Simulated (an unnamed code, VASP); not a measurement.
# TiO2 in VASP and in the unnamed code

```
CELL_PARAMETERS angstrom
2.74181 -2.74188 -0.02046
2.74181 2.74188 -0.02046
-2.70461 0.00000 4.98725
ATOMIC_POSITIONS crystal
Ti 0.12501 0.87499 0.25000
Ti 0.87499 0.12501 0.75000
O 0.34556 0.09558 0.69113
O 0.65444 0.90442 0.30887
O 0.90442 0.65444 0.80887
O 0.09558 0.34556 0.19113
```

Alike in both runs: task single point; functional PBE; k mesh 6 × 6 × 6; occupations gaussian, width 0.05 eV; no spin polarisation; Hubbard terms Ti d U = 4.0 eV.

```csv
,VASP,unnamed code
version,VASP 6.6.1,unnamed code
potentials or method,"VASP PAW PBE potentials, release 64 (Ti_sv, O)","scalar-relativistic, plane waves, PAW"
plane-wave cutoff (eV),520,520
valence electrons in the cell,48,48
```

|  | VASP | unnamed code | unnamed code less VASP |
| --- | --- | --- | --- |
| gap on the k mesh at the Fermi level (eV) | 2.01 | 1.92 | -0.084 |
| least direct gap on the mesh (eV) | 2.66 | 2.57 | -0.086 |
| pressure (GPa) | -8.7 | -12.0 | -3.32 |
| traceless stress, the component that is largest in VASP (GPa) | -9.73 | -7.85 | +1.876 |
| rms of the force components (eV/Å) | 0.700 | 0.731 | +0.0310 |

The programs project onto different local orbitals, so the same U acts differently, and such runs can settle in different states. Atom by atom the forces differ by 0.031 eV/Å (rms over components).

Cost of the runs:

|  | VASP | unnamed code |
| --- | --- | --- |
| wall time | not given | 8.6 s |
| run on | 1 core | 4 threads |
| processor | AMD EPYC 7R13 | Arm Neoverse N1 |
| launch command | `mpirun -np 1 vasp_std > vasp.out` | `dft run input.yaml --threads 4 --pin off --max-ram 8192MiB --backend cpu --events-out ev --progress --plain --runs-dir out` |

Each time is that of a single run on a shared host, so it is rough. A time includes anything else that the run computed. The unnamed code was a development build.
